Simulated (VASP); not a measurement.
# Ti3H in VASP: further runs

Ti3H is run at these levels: PBE; tasks: single point.

Program: VASP 6.6.1. These are calculated values, not measurements. Logs are shortened: lines on timing, memory, paths and dates and some standing lists are left out, and cuts for length are marked.

## (1) The cell of the first run

The cell holds a slab with vacuum, 8 atoms: a = 4.604 Å, b = 4.604 Å, c = 22.497 Å, α = 90.00°, β = 90.00°, γ = 120.00°.

## (2) Single point, PBE

The input, INCAR:

```
SYSTEM = Ti3H
PREC = Accurate ; ENCUT = 520
EDIFF = 1E-6 ; ISMEAR = 0
SIGMA = 0.1 ; LREAL = .False.
LASPH = .True. ; NELM = 80
ALGO = Normal ; ISIF = 2
LWAVE = .False. ; LCHARG = .True.
LDIPOL = .True. ; IDIPOL = 3
DIPOL = 0.5 0.5 0.308 ; GGA = PE
LELF = .True. ; LVHAR = .True.
LVACPOTAV = .True. ; NBANDS = 47
```

The input, KPOINTS:

```
regular mesh
0
Gamma
  6 6 1
  0 0 0
```

The input, POSCAR:

```
Ti3H
1.0
    4.6037402164      0.0000000000      0.0000000000
   -2.3018701082      3.9869559799      0.0000000000
    0.0000000000      0.0000000000     22.4968206792
Ti H
6 2
Direct
    0.6666666667      0.3333333333      0.1778029019
    0.3333333333      0.6666666667      0.2195747837
    0.0000000000      0.0000000000      0.2613466656
    0.6666666667      0.3333333333      0.2980472718
    0.3333333333      0.6666666667      0.3304570052
    0.0000000000      0.0000000000      0.3776898434
    0.3376320199      1.0000000000      0.3976926699
    0.6623679801      1.0000000000      0.3976926699
```

Potentials or basis: VASP PAW PBE potentials, release 64 (Ti_sv, H).

Launch:

```bash
> cat potpaw_PBE.64/Ti_sv/POTCAR potpaw_PBE.64/H/POTCAR > POTCAR
> mpirun -np 1 vasp_std > vasp.out
```

OUTCAR:

```text
SYSTEM = Ti3H
   PREC = Accurate
   ENCUT = 520
   EDIFF = 1E-6
   ISMEAR = 0
   LREAL = .False.
   LASPH = .True.
   NELM = 80
   ISIF = 2
   GGA = PE

 ion  position               nearest neighbor table
   1  0.667  0.333  0.178-   4 2.71   2 2.82   2 2.82   2 2.82
   2  0.333  0.667  0.220-   5 2.49   1 2.82   1 2.82   3 2.82   1 2.82   3 2.82   3 2.82
   3  0.000  0.000  0.261-   6 2.62   4 2.78   4 2.78   4 2.78   2 2.82   2 2.82   2 2.82
   4  0.667  0.333  0.298-   1 2.71   5 2.76   5 2.76   5 2.76   3 2.78   3 2.78   3 2.78
   5  0.333  0.667  0.330-   2 2.49   4 2.76   4 2.76   4 2.76   6 2.86   6 2.86   6 2.86
   6  0.000  0.000  0.378-   7 1.62   8 1.62   3 2.62   5 2.86   5 2.86   5 2.86
   7  0.338  0.000  0.398-   6 1.62
   8  0.662  0.000  0.398-   6 1.62

  LATTYP: Found a hexagonal cell.
 ALAT       =     4.6037402164
 C/A-ratio  =     4.8866399105

  Lattice vectors:

 A1 = (   4.6037402164,   0.0000000000,   0.0000000000)
 A2 = (  -2.3018701082,   3.9869559799,   0.0000000000)
 A3 = (   0.0000000000,   0.0000000000,  22.4968206792)

Analysis of symmetry for initial positions (statically):
=====================================================================
 Subroutine PRICEL returns:
 Original cell was already a primitive cell.

 Routine SETGRP: Setting up the symmetry group for a
 hexagonal supercell.

 Subroutine GETGRP returns: Found  2 space group operations
 (whereof  2 operations were pure point group operations)
 out of a pool of 24 trial point group operations.

The static configuration has the point symmetry C_1h.

Analysis of symmetry for dynamics (positions and initial velocities):
=====================================================================
 Subroutine PRICEL returns:
 Original cell was already a primitive cell.

 Routine SETGRP: Setting up the symmetry group for a
 hexagonal supercell.

 Subroutine GETGRP returns: Found  2 space group operations
 (whereof  2 operations were pure point group operations)
 out of a pool of 24 trial point group operations.

The dynamic configuration has the point symmetry C_1h.

 Subroutine INISYM returns: Found  2 space group operations
 (whereof  2 operations are pure point group operations),
 and found     1 'primitive' translations

[... 101 lines left out ...]
   ISYM   =      2    0-nonsym 1-usesym 2-fastsym
   POTIM  = 0.5000    time-step for ionic-motion
   TEBEG  =    0.0;   TEEND  =   0.0 temperature during run
   PSTRESS=    0.0 pullay stress
   NELECT =      74.0000    total number of electrons
   NUPDOWN=      -1.0000    fix difference up-down
   EMIN   =  10.00;   EMAX   =-10.00  energy-range for DOS
   EFERMI =   0.00;   METHOD = LEGACY
   ISMEAR =     0;   SIGMA  =   0.10  broadening in eV -4-tet -1-fermi 0-gaus
   EFERMI_NEDOS =   21; number of points for ismear=-14 and -15
   IALGO  =     38    algorithm
   IMIX   =      4    mixing-type and parameters
     AMIX     =   0.40;   BMIX     =  1.00
     AMIX_MAG =   1.60;   BMIX_MAG =  1.00
  volume/ion in A,a.u.               =      51.62       348.32
  Fermi-wavevector in a.u.,A,eV,Ry     =   0.922984  1.744187 11.590801  0.851900
  Thomas-Fermi vector in A             =   2.048571
   LORBIT       =      0    0 simple, 1 ext, 2 COOP (PROOUT), +10 PAW based schemes
   GGA     = PE    functional components
   LHFCALC =     F    Hartree Fock is set to
   AEXX    =    0.0000 exact exchange contribution
   IVDW    =     0    specifies the selected vdW correction
   LEPSILON=     F    determine dielectric tensor
   LRPA    =     F    only Hartree local field effects (RPA)
 non-spin polarized calculation
 Gauss-broadening in eV      SIGMA  =   0.10
  energy-cutoff  :      520.00
  volume of cell :      412.93
 maximum number of plane-waves:     11163
 NGX is ok and might be reduce to    36

 dipolmoment           0.000000      0.000000     -0.285409 electrons x Angstroem

 number of electron      73.9999981 magnetization

 dipolmoment           0.000000      0.000000      0.020289 electrons x Angstroem

 Free energy of the ion-electron system (eV)
  ---------------------------------------------------
  ext. energy  EPLUGINS =         0.00000000
  ---------------------------------------------------
  free energy    TOTEN  =       -48.24516398 eV

  energy without entropy =      -48.17724559  energy(sigma->0) =      -48.21120478

 E-fermi :  -0.4944     XC(G=0):  -3.8968

 val. band max:       -0.4968224729   @ k =   0.1667   0.0000   0.0000
 cond. band min:      -0.4924257165   @ k =   0.5000  -0.0000   0.0000
 fundamental gap:      0.0043967564
 Fermi energy:        -0.4944494970

 k-point     1 :       0.0000    0.0000    0.0000
  band No.  band energies     occupation
      1     -57.5741      2.00000
      2     -57.0469      2.00000
      3     -56.9859      2.00000
      4     -56.8555      2.00000
      5     -56.8247      2.00000
      6     -56.7310      2.00000
[... 639 lines left out ...]
     46       1.0403      0.00000
     47       1.3479      0.00000

------------------------ aborting loop because EDIFF is reached ----------------------------------------

  FORCE on cell =-STRESS in cart. coord.  units (eV):
  Direction    XX          YY          ZZ          XY          YZ          ZX
  --------------------------------------------------------------------------------------
  -------------------------------------------------------------------------------------
  Total        8.2787183     -3.8651424     -0.6259604      0.0000000     -1.3309154      0.0000000
  in kB       32.1218308    -14.9969409     -2.4287568      0.0000000     -5.1640167      0.0000000
  external PRESSURE =       4.8987110 kB  Pullay stress =       0.0000000 kB

 VOLUME and BASIS-vectors are now :
 -----------------------------------------------------------------------------
  energy-cutoff  :      520.00
  volume of cell :      412.93
      direct lattice vectors                 reciprocal lattice vectors
     4.603740216  0.000000000  0.000000000     0.217214689  0.125408959  0.000000000
    -2.301870108  3.986955980  0.000000000     0.000000000  0.250817918  0.000000000
     0.000000000  0.000000000 22.496820679     0.000000000  0.000000000  0.044450725

 POSITION                                       TOTAL-FORCE (eV/Angst)
 -----------------------------------------------------------------------------------
      2.30187      1.32899      4.00000         0.000000     -0.026466      0.097423
     -0.00000      2.65797      4.93973         0.000000      0.081675      0.319833
      0.00000      0.00000      5.87947         0.000000     -0.110287     -0.899460
      2.30187      1.32899      6.70512         0.000000     -0.214326     -0.105187
     -0.00000      2.65797      7.43423         0.000000      1.170387      1.650995
      0.00000      0.00000      8.49682         0.000000      0.407136     -1.551955
      1.55437      0.00000      8.94682         1.501046     -0.654059      0.244176
      3.04937      0.00000      8.94682        -1.501046     -0.654059      0.244176
 -----------------------------------------------------------------------------------
    total drift:                                0.000000     -0.000012      0.000533

  FREE ENERGIE OF THE ION-ELECTRON SYSTEM (eV)
  ---------------------------------------------------
  free  energy   TOTEN  =       -48.2451639781 eV

  energy  without entropy=      -48.1772455919  energy(sigma->0) =      -48.21120478

 vacuum level on the upper side and lower side of the slab         3.147         2.947
```

OSZICAR:

```text
N       E                     dE             d eps       ncg     rms          rms(c)
DAV:   1     0.826661246705E+03    0.82666E+03   -0.39802E+04  1582   0.146E+03
DAV:   2     0.614599918096E+02   -0.76520E+03   -0.74835E+03  1307   0.469E+02
DAV:   3    -0.385987588251E+02   -0.10006E+03   -0.98356E+02  2004   0.149E+02
DAV:   4    -0.576530298957E+02   -0.19054E+02   -0.18894E+02  1852   0.540E+01
[... 24 lines left out ...]
DAV:  29    -0.482451492255E+02   -0.10464E-04   -0.10729E-06  1100   0.347E-03    0.281E-03
DAV:  30    -0.482451586857E+02   -0.94603E-05   -0.10311E-06  1068   0.299E-03    0.113E-03
DAV:  31    -0.482451621984E+02   -0.35127E-05   -0.29694E-07   916   0.198E-03    0.619E-04
DAV:  32    -0.482451637533E+02   -0.15549E-05   -0.28430E-07   925   0.164E-03    0.304E-04
DAV:  33    -0.482451639781E+02   -0.22474E-06   -0.78825E-08   884   0.118E-03
   1 F= -.48245164E+02 E0= -.48211205E+02  d E =-.679184E-01
```

stdout:

```text
POSCAR found type information on POSCAR TiH
 POSCAR found :  2 types and       8 ions
 scaLAPACK will be used
 LDA part: xc-table for (Slater+PW92), standard interpolation
 POSCAR, INCAR and KPOINTS ok, starting setup
 FFT: planning ... GRIDC
 FFT: planning ... GRID_SOFT
 FFT: planning ... GRID
 WAVECAR not read
 entering main loop
 -----------------------------------------------------------------------------
|                                                                             |
|           W    W    AA    RRRRR   N    N  II  N    N   GGGG   !!!           |
|           W    W   A  A   R    R  NN   N  II  NN   N  G    G  !!!           |
|           W    W  A    A  R    R  N N  N  II  N N  N  G       !!!           |
|           W WW W  AAAAAA  RRRRR   N  N N  II  N  N N  G  GGG   !            |
|           WW  WW  A    A  R   R   N   NN  II  N   NN  G    G                |
|           W    W  A    A  R    R  N    N  II  N    N   GGGG   !!!           |
|                                                                             |
|     Did not find any points to average over, which means that no vacuum     |
|     field-free region was found. Please increase the size of  your cell     |
|     in the dimension of the dipole correction to obtain accurate            |
|     workfunction values.                                                    |
|                                                                             |
 -----------------------------------------------------------------------------
```

It took 19 min on 1 thread of Intel Xeon 8259CL, shared host; peak memory 0.57 GiB.

Results:

```
Free energy            : -48.2452 eV
Largest force          : 2.024 eV/Å
Band gap on the k mesh : zero (bands 37 and 38 overlap by 0.27 eV)
```

Forces in eV/Å, atoms in the order of the input:
```
Ti   0.000 -0.026  0.097
Ti   0.000  0.082  0.320
Ti   0.000 -0.110 -0.899
Ti   0.000 -0.214 -0.105
Ti   0.000  1.170  1.651
Ti   0.000  0.407 -1.552
H    1.501 -0.654  0.244
H   -1.501 -0.654  0.244
```

Levels at points of the mesh, in eV from the Fermi level:
```
           k point  band 34  band 35  band 36  band 37  band 38  band 39  band 40  band 41
(0.00, 0.00, 0.00)    -0.47    -0.41    -0.27    -0.17    -0.09    -0.02     0.12     0.56
(0.50, 0.00, 0.00)    -0.57    -0.37    -0.22    -0.10     0.00     0.19     0.41     0.68
(0.00, 0.50, 0.00)    -0.37    -0.28    -0.27    -0.14     0.08     0.09     0.51     0.67
```

[end of part 1 of 2]

The gap in the log of VASP goes by the Fermi energy; the results here count the filled bands.